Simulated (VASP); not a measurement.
**CoW3: single point with PBEsol**

CoW3:

```
Co W
1.0
     3.95470    0.00000    0.00000
     0.00000    3.95470    0.00000
     0.00000    0.00000    4.05116
Co W
1 3
Direct
  0.00000 0.00000 0.00000
  0.00000 0.50000 0.50000
  0.50000 0.00000 0.50000
  0.50000 0.50000 0.00000
```

This cell differs from its parent crystal: strain +0.025 along x and y, +0.050 along z.

```
Program             : VASP 6.6.1
Task                : single point
Functional          : PBEsol
Potentials or basis : VASP PAW PBE potentials, release 64 (Co, W_sv)
Cutoff              : 520 eV
k mesh              : 12 × 12 × 12
Occupations         : gaussian, width 0.15 eV
Spin                : no spin polarisation
```

| Item | Value |
| --- | --- |
| Pressure | -23.5 GPa |
| Band gap on the k mesh | zero (an odd number of electrons rules out a gap without spin polarisation) |

Stress tensor (GPa, compression positive):
```
-23.25   0.00   0.00
  0.00 -23.25   0.00
  0.00   0.00 -23.90
```

Levels at points of the mesh, in eV from the Fermi level:
```tsv
k point	band 21	band 22	band 23	band 24	band 25	band 26	band 27	band 28	band 29	band 30
(0.00, 0.00, 0.00)	-0.88	-0.88	0.28	0.42	2.48	2.62	2.62	2.67	2.93	2.93
(0.50, 0.00, 0.00)	-1.83	-1.72	-0.89	0.16	0.18	0.18	0.70	0.85	1.60	1.69
(0.50, 0.50, 0.00)	-1.80	-1.80	-1.78	-1.59	-0.83	0.55	0.55	1.03	1.03	1.09
(0.00, 0.00, 0.50)	-1.77	-1.77	-0.98	-0.14	0.27	0.27	0.50	0.93	1.61	1.83
(0.50, 0.00, 0.50)	-1.79	-1.78	-1.77	-1.60	-0.84	0.51	0.52	0.93	0.94	0.99
(0.50, 0.50, 0.50)	-1.11	-0.77	-0.77	-0.53	0.38	0.38	0.40	0.88	2.21	2.21
```

Run time: 4.9 min on 1 thread of Intel(R) Xeon(R) 6975P-C (Granite Rapids), with other jobs on the host, peak memory 0.43 GiB.

Caveat: the cell differs from its parent crystal (strain +0.025 along x and y, +0.050 along z); the cell stands under tension; the PAW data sets were made with another functional, which shifts forces and pressure a little; spin-orbit coupling is left out, which moves the levels of the heavy elements; the run has no spin polarisation. Spin polarisation is off, so any magnetic state and its effect on volume and gap are missing.
